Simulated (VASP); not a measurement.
Runs of VASP 6.6.1 on InSb. It takes space group F-43m (No. 216, cubic). The conventional cell has a = 6.559 Å, b = 6.559 Å, c = 6.559 Å, α = 90.00°, β = 90.00°, γ = 90.00°. In (site symmetry -43m) has 4 Sb at 2.84 Å within 3.7 Å. Sb (site symmetry -43m) has 4 In at 2.84 Å within 3.7 Å. 

```csv
spin,smearing,gap on the mesh (eV),pressure (GPa)
off,fermi-dirac 0.2 eV,none,-0.1
off,fermi-dirac 0.5 eV,none,(a)
"collinear, zero start",fermi-dirac 0.02 eV,none,-0.3
off,gaussian 0.001 eV,none,-0.3
off,methfessel-paxton 0.05 eV,none,-0.3
```

Alike in all rows: task single point; level PBEsol; potentials or basis VASP PAW PBE potentials, release 64 (In_d, Sb); cell as given; k mesh 4 × 4 × 4; cutoff (eV) 500.

Problem. Fill in the values left out.

Solution. (a) 0.8.

Caveats: all runs use coarse meshes; semilocal functionals underestimate gaps, and a narrow one can read as zero; the PAW data sets were made with another functional, which shifts forces and pressure a little; spin-orbit coupling is left out, which moves the levels of the heavy elements; so wide a smearing shifts energies and pressures (at least some runs).

A k mesh can miss the band edges, and the runs leave out spin-orbit coupling on In, Sb.

A gap of «none» marks levels without a gap at the run's occupations.

Timing: 5 timed runs behind this (PBEsol single point; inputs of 2 atoms) took 7.3 to 38 s of wall time each (median 14 s), on one MPI rank of Intel Xeon (Emerald Rapids) or Intel Xeon 8481C. Launch command: `mpirun -np 1 vasp_std > vasp.out`. The hosts were shared with other jobs.
